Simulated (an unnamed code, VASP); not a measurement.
# Mg: VASP beside the unnamed code

File INCAR:

```
SYSTEM = Mg
PREC     = Accurate       ! precision mode
ENCUT    = 520            ! plane-wave cutoff, eV
EDIFF    = 1E-7           ! SCF threshold, eV
ISMEAR   = 0              ! smearing method
SIGMA    = 0.15           ! smearing width, eV
LREAL    = .FALSE.        ! projectors in reciprocal space
LASPH    = .TRUE.         ! aspherical terms in the spheres
NELM     = 100            ! most SCF steps
ALGO     = Normal         ! electronic algorithm
ISIF     = 2              ! what is computed and relaxed
LWAVE    = .FALSE.        ! write WAVECAR
LCHARG   = .FALSE.        ! write CHGCAR
GGA      = PS             ! functional
NBANDS   = 9              ! bands
```

Contents of KPOINTS:

```
Automatic mesh
0
G
  18 18 10
  0 0 0
```

File POSCAR:

```
Mg
1.0
    3.2092715325      0.0000000000      0.0000000000
   -1.6046357662      2.7793106748      0.0000000000
    0.0000000000      0.0000000000      5.2103300000
Mg
2
Direct
    0.3333333333      0.6666666667      0.1924220731
    0.6666666667      0.3333333333      0.7500000000
```

Input for the unnamed code:

```yaml
crystal:
  lattice:
    - [3.2092715325, 0.0, 0.0]
    - [-1.6046357662, 2.7793106748, 0.0]
    - [0.0, 0.0, 5.21033]
  atoms:
    - { symbol: Mg, position: [0.3333333333, 0.6666666667, 0.1924220731] }
    - { symbol: Mg, position: [0.6666666667, 0.3333333333, 0.75] }
basis:
  ecutwfc: 420
kpoints:
  mp_grid: { grid: [18, 18, 10] }
hamiltonian:
  xc: pbesol
scf:
  occupations: { method: gaussian, width: 0.15 }
output:
  forces: true
  stress: true
  eigenvalues: true
```

Alike in both runs: task single point; functional PBEsol; k mesh 18 × 18 × 10; occupations gaussian, width 0.15 eV; no spin polarisation.

|  | VASP | unnamed code |
| --- | --- | --- |
| version | VASP 6.6.1 | unnamed code |
| potentials or method | VASP PAW PBE potentials, release 64 (Mg) | scalar-relativistic, plane waves, PAW |
| plane-wave cutoff (eV) | 520 | 420 |
| valence electrons in the cell | 4 | 20 |

```tsv
	VASP	unnamed code	unnamed code less VASP
gap on the k mesh at the Fermi level (eV)	none	none	-
pressure (GPa)	0.0	0.1	+0.04
traceless stress, the component that is largest in VASP (GPa)	0.78	0.77	-0.006
rms of the force components (eV/Å)	0.468	0.466	-0.0020
```

VASP's potentials were made for PBE, not for PBEsol. Atom by atom the forces differ by 0.002 eV/Å (rms over components). A gap of «none» marks a metal or a gap that the smearing closes. VASP's potentials hold 4 valence electrons a cell and the unnamed code's 20, so a difference there can come from the potentials and not from the codes.

How long it took:

|  | VASP | unnamed code |
| --- | --- | --- |
| wall time | not given | 8.1 s |
| run on | 1 core | 1 thread |
| processor | Intel Xeon Platinum 8259CL (Skylake/Cascade Lake) | Arm Neoverse V2 |
| launch command | `mpirun -np 1 vasp_std > vasp.out` | `dft run input.yaml --threads 1 --pin off --max-ram 2560MiB --backend cpu --events-out ev --progress --plain --runs-dir out` |

Each time is that of a single run on a shared host, so it is rough. A time includes anything else that the run computed. The unnamed code was a development build. These times show the scale of the cost.
